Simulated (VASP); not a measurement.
# As (Pm-3n) in VASP: further runs, part 2 of 2

VASP 6.6.1.

## (3) Single point, r2SCAN

This run uses another cell than the first one, of 19.42 Å³/atom.

The input, POSCAR:

```
As
1.0
    5.3759077945      0.0000000000      0.0000000000
    0.0000000000      5.3759077945      0.0000000000
    0.0000000000      0.0000000000      5.3759077945
As
8
Direct
    0.5000000000      0.5000000000      0.5000000000
    0.0000000000      0.0000000000      0.0000000000
    0.2500000000      0.0000000000      0.5000000000
    0.5000000000      0.2500000000      0.0000000000
    0.5000000000      0.7500000000      0.0000000000
    0.7500000000      0.0000000000      0.5000000000
    0.0000000000      0.5000000000      0.7500000000
    0.0000000000      0.5000000000      0.2500000000
```

The input, INCAR.step1:

```
PREC = Accurate
ENCUT = 520
ISMEAR = 0
SIGMA = 0.1
LREAL = F
LASPH = T
NELM = 80
NBANDS = 30
GGA = PE
ALGO = Normal
EDIFF = 1E-4
LWAVE = T
LCHARG = F
```

The input, INCAR.step2:

```
PREC = Accurate
ENCUT = 520
EDIFF = 1E-6
ISMEAR = 0
SIGMA = 0.1
LREAL = F
LASPH = T
NELM = 80
ALGO = Normal
ISIF = 2
LWAVE = F
LCHARG = T
METAGGA = R2SCAN
LMIXTAU = T
LELF = T
LVHAR = T
NBANDS = 30
ISTART = 1
```

The input, KPOINTS:

```
regular mesh
0
Gamma
  8 8 8
```

Potentials or basis: VASP PAW PBE potentials, release 64 (As).

Run with:

```bash
> cat potpaw_PBE.64/As/POTCAR > POTCAR
> cp INCAR.step1 INCAR
> mpirun -np 1 vasp_std > vasp.out
> cp INCAR.step2 INCAR
> mpirun -np 1 vasp_std > vasp.out
```

OUTCAR:

```text
PREC = Accurate
   ENCUT = 520
   EDIFF = 1E-6
   ISMEAR = 0
   LREAL = F
   LASPH = T
   NELM = 80
   ISIF = 2
   METAGGA = R2SCAN
   ISTART = 1

 ion  position               nearest neighbor table
   1  0.500  0.500  0.500-
   2  0.000  0.000  0.000-
   3  0.250  0.000  0.500-   6 2.69   6 2.69
   4  0.500  0.250  0.000-   5 2.69   5 2.69
   5  0.500  0.750  0.000-   4 2.69   4 2.69
   6  0.750  0.000  0.500-   3 2.69   3 2.69
   7  0.000  0.500  0.750-   8 2.69   8 2.69
   8  0.000  0.500  0.250-   7 2.69   7 2.69

[... 1005 lines left out ...]
  Total       -0.1155124     -0.1155124     -0.1155124     -0.0000000      0.0000000     -0.0000000
  in kB       -1.1911979     -1.1911979     -1.1911979     -0.0000000      0.0000000     -0.0000000
  external PRESSURE =      -1.1911979 kB  Pullay stress =       0.0000000 kB

 VOLUME and BASIS-vectors are now :
 -----------------------------------------------------------------------------
  energy-cutoff  :      520.00
  volume of cell :      155.37
      direct lattice vectors                 reciprocal lattice vectors
     5.375907794  0.000000000  0.000000000     0.186015095  0.000000000  0.000000000
     0.000000000  5.375907794  0.000000000     0.000000000  0.186015095  0.000000000
     0.000000000  0.000000000  5.375907794     0.000000000  0.000000000  0.186015095

 POSITION                                       TOTAL-FORCE (eV/Angst)
 -----------------------------------------------------------------------------------
      2.68795      2.68795      2.68795         0.000000      0.000000     -0.000000
      0.00000      0.00000      0.00000         0.000000      0.000000     -0.000000
      1.34398      0.00000      2.68795        -0.000000     -0.000000     -0.000000
      2.68795      1.34398      0.00000        -0.000000      0.000000      0.000000
      2.68795      4.03193      0.00000         0.000000     -0.000000      0.000000
      4.03193      0.00000      2.68795         0.000000      0.000000      0.000000
      0.00000      2.68795      4.03193        -0.000000     -0.000000     -0.000000
      0.00000      2.68795      1.34398        -0.000000     -0.000000     -0.000000
 -----------------------------------------------------------------------------------
    total drift:                                0.000000     -0.000000      0.000000

  FREE ENERGIE OF THE ION-ELECTRON SYSTEM (eV)
  ---------------------------------------------------
  free  energy   TOTEN  =      -111.3353149171 eV

  energy  without entropy=     -111.3095748991  energy(sigma->0) =     -111.32244491
```

OUTCAR.step1:

```text
PREC = Accurate
   ENCUT = 520
   ISMEAR = 0
   LREAL = F
[... 1039 lines left out ...]
      2.68795      4.03193      0.00000        -0.000000     -0.000000      0.000000
      4.03193      0.00000      2.68795         0.000000      0.000000     -0.000000
      0.00000      2.68795      4.03193         0.000000      0.000000      0.000000
      0.00000      2.68795      1.34398        -0.000000      0.000000      0.000000
 -----------------------------------------------------------------------------------
    total drift:                                0.000000     -0.000000      0.000000

  FREE ENERGIE OF THE ION-ELECTRON SYSTEM (eV)
  ---------------------------------------------------
  free  energy   TOTEN  =       -32.6997985910 eV

  energy  without entropy=      -32.6736609062  energy(sigma->0) =      -32.68672975
```

OSZICAR.step1:

```text
N       E                     dE             d eps       ncg     rms          rms(c)
DAV:   1     0.145710941239E+03    0.14571E+03   -0.16340E+04  2100   0.114E+03
DAV:   2    -0.210939725484E+02   -0.16680E+03   -0.16146E+03  2682   0.171E+02
DAV:   3    -0.325372211035E+02   -0.11443E+02   -0.11136E+02  2448   0.432E+01
DAV:   4    -0.327552795229E+02   -0.21806E+00   -0.21434E+00  2628   0.554E+00
DAV:   5    -0.327585098132E+02   -0.32303E-02   -0.32261E-02  2580   0.532E-01    0.547E+00
DAV:   6    -0.327171909847E+02    0.41319E-01   -0.26332E-02  2430   0.682E-01    0.320E+00
DAV:   7    -0.326995705319E+02    0.17620E-01   -0.43105E-02  2344   0.857E-01    0.149E-01
DAV:   8    -0.326997611434E+02   -0.19061E-03   -0.17401E-03  2518   0.176E-01    0.946E-02
DAV:   9    -0.326997985910E+02   -0.37448E-04   -0.10638E-04  1324   0.557E-02
   1 F= -.32699799E+02 E0= -.32686730E+02  d E =-.261377E-01
```

Run time: 3.3 min. Hardware: 1 thread of AMD EPYC 9R45 (Zen 5), shared host; peak memory 0.29 GiB.

What came out:

```yaml
Free_energy: -111.3353 eV
Pressure: -0.1 GPa
Band_gap_on_the_k_mesh: zero (bands 20 and 21 overlap by 0.98 eV)
```

Caveat: the PAW data sets were made with another functional, which shifts forces and pressure a little.

## (4) Relaxation of cell and atoms, r2SCAN

POSCAR, as its differences from that of step 3:

```diff
@@ -2,5 +2,5 @@
 1.0
-    5.3759077945      0.0000000000      0.0000000000
-    0.0000000000      5.3759077945      0.0000000000
-    0.0000000000      0.0000000000      5.3759077945
+    5.4315837389      0.0000000000      0.0000000000
+    0.0000000000      5.4315837389      0.0000000000
+    0.0000000000      0.0000000000      5.4315837389
 As
```

The input, INCAR.step1:

```
PREC     = Accurate       # precision mode
ENCUT    = 600            # plane-wave cutoff, eV
ISMEAR   = 0              # smearing method
SIGMA    = 0.1            # smearing width, eV
LREAL    = False          # projectors in reciprocal space
LASPH    = True           # aspherical terms in the spheres
NELM     = 80             # most SCF steps
GGA      = PE             # functional
ALGO     = Normal         # electronic algorithm
EDIFF    = 1E-4           # SCF threshold, eV
LWAVE    = True           # write WAVECAR
LCHARG   = False          # write CHGCAR
```

The input, INCAR.step2:

```
PREC     = Accurate       # precision mode
ENCUT    = 600            # plane-wave cutoff, eV
EDIFF    = 1E-6           # SCF threshold, eV
ISMEAR   = 0              # smearing method
SIGMA    = 0.1            # smearing width, eV
LREAL    = False          # projectors in reciprocal space
LASPH    = True           # aspherical terms in the spheres
NELM     = 80             # most SCF steps
ALGO     = Normal         # electronic algorithm
ISIF     = 3              # what is computed and relaxed
LWAVE    = False          # write WAVECAR
LCHARG   = False          # write CHGCAR
METAGGA  = R2SCAN         # meta-GGA
LMIXTAU  = True         
IBRION   = 2              # ionic algorithm
NSW      = 100            # ionic steps
EDIFFG   = -0.01          # ionic threshold
ISTART   = 1
```

KPOINTS is that of step 3.

Run with:

```bash
> cat potpaw_PBE.64/As/POTCAR > POTCAR
> cp INCAR.step1 INCAR
> mpirun -np 1 vasp_std > vasp.out
> cp INCAR.step2 INCAR
> mpirun -np 1 vasp_std > vasp.out
```

Run time: 11 min. Hardware: 1 thread of Intel Xeon 6975P-C (Granite Rapids), shared host; peak memory 0.43 GiB.

Results (log left out):

- Free energy: -111.3373 eV
- Relaxed volume: 19.39 Å³/atom
- Relaxed cell: a = 5.373 Å, b = 5.373 Å, c = 5.373 Å, α = 90.00°, β = 90.00°, γ = 90.00°
- Space group after relaxing (to 0.1 Å): Pm-3n (No. 223)
- Energy gained by relaxing: 5.0 meV/atom
- Ionic steps: 3
- Pressure after relaxing: 0.0 GPa
- Band gap on the k mesh: zero (bands 20 and 21 overlap by 0.98 eV)

Step by step:
| step | energy change (eV) | largest force (eV/Å) | pressure (GPa) | volume (Å³) |
| --- | --- | --- | --- | --- |
| 1 | 0.0000 | 0.0000 | -2.42 | 160.24 |
| 2 | -0.0346 | 0.0000 | 0.95 | 153.34 |
| 3 | -0.0398 | 0.0000 | 0.00 | 155.12 |

Final structure:
```yaml
crystal:
  lattice:
    - [5.37305, 0.00000, 0.00000]
    - [0.00000, 5.37305, 0.00000]
    - [0.00000, 0.00000, 5.37305]
  atoms:
    - { symbol: As, position: [0.50000, 0.50000, 0.50000] }
    - { symbol: As, position: [0.00000, 0.00000, 0.00000] }
    - { symbol: As, position: [0.25000, 0.00000, 0.50000] }
    - { symbol: As, position: [0.50000, 0.25000, 0.00000] }
    - { symbol: As, position: [0.50000, 0.75000, 0.00000] }
    - { symbol: As, position: [0.75000, 0.00000, 0.50000] }
    - { symbol: As, position: [0.00000, 0.50000, 0.75000] }
    - { symbol: As, position: [0.00000, 0.50000, 0.25000] }
```

Levels at points of the mesh, in eV from the Fermi level:
| k point | band 17 | band 18 | band 19 | band 20 | band 21 | band 22 | band 23 | band 24 |
| --- | --- | --- | --- | --- | --- | --- | --- | --- |
| (0.00, 0.00, 0.00) | -2.70 | -1.93 | -1.93 | -1.93 | 0.97 | 0.97 | 0.97 | 1.51 |
| (0.50, 0.00, 0.00) | -1.53 | -1.53 | -0.83 | -0.83 | 0.34 | 0.34 | 1.32 | 1.32 |
| (0.50, 0.50, 0.00) | -1.53 | -1.53 | -0.67 | -0.26 | 0.46 | 0.68 | 1.36 | 1.36 |
| (0.50, 0.50, 0.50) | 0.05 | 0.05 | 0.05 | 0.05 | 0.05 | 0.05 | 0.12 | 0.12 |

Caveat: the highest band is partly filled, so the run has too few bands; the PAW data sets were made with another functional, which shifts forces and pressure a little.

## (5) Summary

| task | cell | k mesh | cutoff (eV) | gap on the mesh (eV) | pressure (GPa) |
| --- | --- | --- | --- | --- | --- |
| single point | a = 5.432 Å, 8 atoms | 4 × 4 × 4 | 520 | none | -2.3 |
| single point | a = 5.376 Å, 8 atoms | 8 × 8 × 8 | 520 | none | -0.1 |
| relaxation of cell and atoms | relaxed from a = 5.432 Å, 8 atoms | 8 × 8 × 8 | 600 | none | 0.0 |

Alike in all rows: level r2SCAN; potentials or basis VASP PAW PBE potentials, release 64 (As); no spin polarisation; smearing gaussian 0.1 eV.

Caveats: the PAW data sets were made with another functional, which shifts forces and pressure a little; the highest band is partly filled, so the run has too few bands (at least some runs).

Total energies depend on the potentials used, so only differences within one code and one set of settings carry meaning.
